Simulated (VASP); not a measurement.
Input of a VASP 6.6.1 run:

File INCAR:

```
SYSTEM = YCd2Cl4
PREC = Accurate
ENCUT = 600
EDIFF = 1E-7
ISMEAR = 0
SIGMA = 0.1
LREAL = .FALSE.
LASPH = .TRUE.
NELM = 80
ALGO = Normal
ISIF = 3
LWAVE = .FALSE.
LCHARG = .FALSE.
GGA = PE
IBRION = 2
NSW = 100
EDIFFG = -0.01
```

File KPOINTS:

```
Automatic mesh
0
G
  6 6 6
  0 0 0
```

The input POSCAR:

```
YCd2Cl4
1.0
    0.0000000000      5.8494899692      5.8494899692
    5.8494899692      0.0000000000      5.8494899692
    5.8494899692      5.8494899692      0.0000000000
Y Cd Cl
1 2 4
Direct
    0.0000000000      0.0000000000      0.0000000000
    0.7500000000      0.7500000000      0.7500000000
    0.5000000000      0.5000000000      0.5000000000
    0.1252288385      0.6249237205      0.6249237205
    0.6249237205      0.1252288385      0.6249237205
    0.6249237205      0.6249237205      0.1252288385
    0.6249237205      0.6249237205      0.6249237205
```

Potentials or basis: VASP PAW PBE potentials, release 64 (Y_sv, Cd, Cl).

Run with:

```sh
$ cat potpaw_PBE.64/Y_sv/POTCAR potpaw_PBE.64/Cd/POTCAR potpaw_PBE.64/Cl/POTCAR > POTCAR
$ mpirun -np 1 vasp_std > vasp.out
```

Question: Predict the space group after relaxing (to 0.1 Å).

Answer: F-43m (No. 216).

Question: Predict the relaxed cell.

Answer: a = 8.302 Å, b = 8.302 Å, c = 8.302 Å, α = 60.00°, β = 60.00°, γ = 60.00°.

Question: Predict the relaxed volume.

Answer: 57.80 Å³/atom.

Final structure:
```yaml
crystal:
  lattice:
    - [0.00000, 5.87031, 5.87031]
    - [5.87031, 0.00000, 5.87031]
    - [5.87031, 5.87031, 0.00000]
  atoms:
    - { symbol: Y, position: [0.00000, 0.00000, 0.00000] }
    - { symbol: Cd, position: [0.75000, 0.75000, 0.75000] }
    - { symbol: Cd, position: [0.50000, 0.50000, 0.50000] }
    - { symbol: Cl, position: [0.12528, 0.62491, 0.62491] }
    - { symbol: Cl, position: [0.62491, 0.12528, 0.62491] }
    - { symbol: Cl, position: [0.62491, 0.62491, 0.12528] }
    - { symbol: Cl, position: [0.62491, 0.62491, 0.62491] }
```

Caveat: an odd number of electrons without spin polarisation forces a metal; a magnetic or distorted state may lie lower.

The PBE cell relaxation behind this (7 atoms in its input) took 11 min of wall time on one MPI rank of AMD EPYC 9R45 (Zen 5). The host was shared, so the time is rough.
